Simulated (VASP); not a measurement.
# SrPrI (P4/mmm) in VASP: notebook, part 3 of 3

VASP 6.6.1.

### Step 6. Relaxation of cell and atoms, PBE

This run uses another cell than the first one, of 51.94 Å³/atom.

INCAR reads:

```
SYSTEM = SrPrI
  ALGO = Normal
  EDIFF = 1E-7
  EDIFFG = -0.01
  ENCUT = 500
  GGA = PE
  GGA_COMPAT = .FALSE.
  IBRION = 2
  ISIF = 3
  ISMEAR = 0
  LASPH = .TRUE.
  LCHARG = .FALSE.
  LMAXMIX = 6
  LREAL = .FALSE.
  LWAVE = .FALSE.
  NELM = 200
  NELMIN = 4
  NSW = 100
  PREC = Accurate
  SIGMA = 0.1
```

KPOINTS reads:

```
k-points
0
G
  10 10 6
  0 0 0
```

POSCAR reads:

```
SrPrI
1.0
    4.4987204508      0.0000000000      0.0000000000
    0.0000000000      4.4987204508      0.0000000000
    0.0000000000      0.0000000000      7.6991217517
Sr Pr I
1 1 1
Direct
    0.5000000000      0.5000000000      0.0000000000
    0.5000000000      0.5000000000      0.5000000000
    0.0000000000      0.0000000000      0.0000000000
```

Potentials or basis: VASP PAW PBE potentials, release 64 (Sr_sv, Pr_3, I), 4f in core.

On the command line:

```
$ cat potpaw_PBE.64/Sr_sv/POTCAR potpaw_PBE.64/Pr_3/POTCAR potpaw_PBE.64/I/POTCAR > POTCAR
$ mpirun -np 1 vasp_std > vasp.out
```

OUTCAR:

```text
SYSTEM = SrPrI
   EDIFF = 1E-7
   EDIFFG = -0.01
   ENCUT = 500
   GGA = PE
   IBRION = 2
   ISIF = 3
   ISMEAR = 0
   LASPH = .TRUE.
   LREAL = .FALSE.
   NELM = 200
   NELMIN = 4
   NSW = 100
   PREC = Accurate

 ion  position               nearest neighbor table
   1  0.500  0.500  0.000-   3 3.18   3 3.18   3 3.18   3 3.18   2 3.85   2 3.85
   2  0.500  0.500  0.500-   1 3.85   1 3.85
   3  0.000  0.000  0.000-   1 3.18   1 3.18   1 3.18   1 3.18

  LATTYP: Found a simple tetragonal cell.
 ALAT       =     4.4987204508
 C/A-ratio  =     1.7114025723

  Lattice vectors:

 A1 = (   4.4987204508,   0.0000000000,   0.0000000000)
 A2 = (   0.0000000000,   4.4987204508,   0.0000000000)
 A3 = (   0.0000000000,   0.0000000000,   7.6991217517)

Analysis of symmetry for initial positions (statically):
=====================================================================
 Subroutine PRICEL returns:
 Original cell was already a primitive cell.

 Routine SETGRP: Setting up the symmetry group for a
 simple tetragonal supercell.

 Subroutine GETGRP returns: Found 16 space group operations
 (whereof 16 operations were pure point group operations)
 out of a pool of 16 trial point group operations.

The static configuration has the point symmetry D_4h.

Analysis of symmetry for dynamics (positions and initial velocities):
=====================================================================
 Subroutine PRICEL returns:
 Original cell was already a primitive cell.

 Routine SETGRP: Setting up the symmetry group for a
 simple tetragonal supercell.

 Subroutine GETGRP returns: Found 16 space group operations
 (whereof 16 operations were pure point group operations)
 out of a pool of 16 trial point group operations.

The dynamic configuration has the point symmetry D_4h.

 Subroutine INISYM returns: Found 16 space group operations
[... 121 lines left out ...]
  Fermi-wavevector in a.u.,A,eV,Ry     =   0.923821  1.745768 11.611824  0.853445
  Thomas-Fermi vector in A             =   2.049499
   LORBIT       =      0    0 simple, 1 ext, 2 COOP (PROOUT), +10 PAW based schemes
   GGA     = PE    functional components
   LHFCALC =     F    Hartree Fock is set to
   AEXX    =    0.0000 exact exchange contribution
   IVDW    =     0    specifies the selected vdW correction
   LEPSILON=     F    determine dielectric tensor
   LRPA    =     F    only Hartree local field effects (RPA)
 conjugate gradient relaxation of ions
 non-spin polarized calculation
 Gauss-broadening in eV      SIGMA  =   0.10
  energy-cutoff  :      500.00
  volume of cell :      155.82
 maximum number of plane-waves:      3980
 NGX is ok and might be reduce to    36
   NGX = 17   NGY = 17   NGZ = 29

--------------------------------------- Ionic step        1  -------------------------------------------

 number of electron      28.0000000 magnetization

 Free energy of the ion-electron system (eV)
  ---------------------------------------------------
  ext. energy  EPLUGINS =         0.00000000
  ---------------------------------------------------
  free energy    TOTEN  =        -7.68993732 eV

  energy without entropy =       -7.65071563  energy(sigma->0) =       -7.67032647

------------------------ aborting loop because EDIFF is reached ----------------------------------------

  FORCE on cell =-STRESS in cart. coord.  units (eV):
  Direction    XX          YY          ZZ          XY          YZ          ZX
  --------------------------------------------------------------------------------------
  -------------------------------------------------------------------------------------
  Total        0.1724080      0.1724080      0.0765599      0.0000000     -0.0000000      0.0000000
  in kB        1.7727548      1.7727548      0.7872134      0.0000000     -0.0000000      0.0000000
  external PRESSURE =       1.4442410 kB  Pullay stress =       0.0000000 kB
[... 135 lines left out ...]
--------------------------------------- Ionic step        5  -------------------------------------------

 number of electron      28.0000000 magnetization

 Free energy of the ion-electron system (eV)
  ---------------------------------------------------
  ext. energy  EPLUGINS =         0.00000000
  ---------------------------------------------------
  free energy    TOTEN  =        -7.69064003 eV

  energy without entropy =       -7.65119768  energy(sigma->0) =       -7.67091885

 E-fermi :   2.6094     XC(G=0):  -7.5498

 val. band max:        2.6064550365   @ k =   0.3000   0.2000   0.1667
 cond. band min:       2.6200033001   @ k =   0.5000   0.3000   0.1667
 fundamental gap:      0.0135482636
 Fermi energy:         2.6093745563

 k-point     1 :       0.0000    0.0000    0.0000
  band No.  band energies     occupation
      1     -35.1696      2.00000
      2     -34.0644      2.00000
      3     -17.0268      2.00000
      4     -17.0201      2.00000
      5     -17.0201      2.00000
      6     -16.1548      2.00000
[... 481 lines left out ...]
      5     -17.0180      2.00000
      6     -16.2183      2.00000
[... 10 lines left out ...]
     17       3.4132      0.00000
     18       3.7783      0.00000

 [... further k-points ...]
[... 5 lines left out ...]
  --------------------------------------------------------------------------------------
  -------------------------------------------------------------------------------------
  Total       -0.0033054     -0.0033054      0.0201186      0.0000000     -0.0000000      0.0000000
  in kB       -0.0336724     -0.0336724      0.2049485      0.0000000     -0.0000000      0.0000000
  external PRESSURE =       0.0458679 kB  Pullay stress =       0.0000000 kB
[... 18 lines left out ...]
  FREE ENERGIE OF THE ION-ELECTRON SYSTEM (eV)
  ---------------------------------------------------
  free  energy   TOTEN  =        -7.6906400274 eV

  energy  without entropy=       -7.6511976815  energy(sigma->0) =       -7.67091885

 reached required accuracy - stopping structural energy minimisation
```

Run time: 15 min. Hardware: 1 thread of Intel Xeon Platinum 8488C (Sapphire Rapids), shared host; peak memory 0.48 GiB.

What came out:

| Item | Value |
| --- | --- |
| Free energy | -7.6906 eV |
| Relaxed volume | 52.43 Å³/atom |
| Relaxed cell | a = 4.515 Å, b = 4.515 Å, c = 7.716 Å, α = 90.00°, β = 90.00°, γ = 90.00° |
| Space group after relaxing (to 0.1 Å) | P4/mmm (No. 123) |
| Energy gained by relaxing | 0.2 meV/atom |
| Ionic steps | 5 |
| Pressure after relaxing | 0.0 GPa |
| Band gap on the k mesh | zero (bands 14 and 15 overlap by 0.86 eV) |

Step by step:
```csv
step,energy change (eV),largest force (eV/Å),pressure (GPa),volume (Å³)
1,0.0000,0.0000,0.14,155.82
2,-0.0006,0.0000,0.04,156.88
3,-0.0007,0.0000,0.00,157.24
4,-0.0007,0.0000,0.01,157.21
5,-0.0007,0.0000,0.00,157.28
```

Final structure:
```
Sr Pr I
1.0
     4.51483    0.00000    0.00000
     0.00000    4.51483    0.00000
     0.00000    0.00000    7.71582
Sr Pr I
1 1 1
Direct
  0.50000 0.50000 0.00000
  0.50000 0.50000 0.50000
  0.00000 0.00000 0.00000
```

Caveat: spin-orbit coupling is left out, which moves the levels of the heavy elements; the 4f electrons are frozen in the core, so they carry no moment and show no levels; the run has no spin polarisation.

### Step 7. Summary

```tsv
task	cell	k mesh	gap on the mesh (eV)	pressure (GPa)	relaxed volume (Å³/atom)
single point	a = 4.529, b = 4.529, c = 5.935 Å, 3 atoms	4 × 4 × 4	none	2.8	-
single point	a = 4.499, b = 4.499, c = 7.699 Å, 3 atoms	4 × 4 × 4	none	0.1	-
relaxation of cell and atoms	relaxed from a = 4.529, b = 4.529, c = 5.935 Å, 3 atoms	4 × 4 × 4	none	0.0	52.67
single point	a = 4.511, b = 4.511, c = 7.710 Å, 3 atoms	10 × 10 × 6	none	0.0	-
relaxation of cell and atoms	relaxed from a = 4.499, b = 4.499, c = 7.699 Å, 3 atoms	10 × 10 × 6	none	0.0	52.43
```

Alike in all rows: level PBE; potentials or basis VASP PAW PBE potentials, release 64 (Sr_sv, Pr_3, I), 4f in core; no spin polarisation; cutoff (eV) 500; smearing gaussian 0.1 eV.

Caveats: spin-orbit coupling is left out, which moves the levels of the heavy elements; the 4f electrons are frozen in the core, so they carry no moment and show no levels; the run has no spin polarisation; the stress differs along the axes, from -1 to 10 GPa (at least some runs); the volume moved by over 15 % at a fixed basis, so the end points are rough (at least some runs).

Absolute energies hang on the potentials; compare differences alone.

The gap in the log of VASP goes by the Fermi energy; the results here count the filled bands.